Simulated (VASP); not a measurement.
Input of a VASP 6.6.1 run:

File INCAR:

```
PREC = Accurate
ENCUT = 500
EDIFF = 1E-6
ISMEAR = -1
SIGMA = 0.1
LREAL = False
LASPH = True
NELM = 120
ALGO = Normal
ISIF = 2
LWAVE = False
LCHARG = True
GGA = PE
LELF = True
LVHAR = True
NBANDS = 20
GGA_COMPAT = False
```

File KPOINTS:

```
Automatic mesh
0
Gamma
  4 4 4
```

The input POSCAR:

```
Na3Al
1.0
    4.1303649091      0.0000000000      0.0000000000
    0.0000000000      4.1303649091      0.0000000000
    0.0000000000      0.0000000000      4.1303649091
Al Na
1 3
Direct
    0.0000000000      0.0000000000      0.0000000000
    0.5000000000      0.0000000000      0.0000000000
    0.0000000000      0.0000000000      0.5000000000
    0.0000000000      0.5000000000      0.0000000000
```

Potentials or basis: VASP PAW PBE potentials, release 64 (Al, Na_pv).

Command:

```bash
$ cat potpaw_PBE.64/Al/POTCAR potpaw_PBE.64/Na_pv/POTCAR > POTCAR
$ mpirun -np 1 vasp_std > vasp.out
```

(1) Estimate the band gap on the k mesh.

(2) Predict the pressure.

Answers

(1) zero (bands 12 and 13 overlap by 2.19 eV).

(2) 60.3 GPa.

Caveat: the k points lie up to 0.38 Å⁻¹ apart, too coarse for converged energies and pressures of a metal.

The PBE single point behind this (4 atoms in its input) took 11 s (wall time) on one MPI rank of Intel Xeon 8481C. The host was shared with other jobs, which can slow a run.
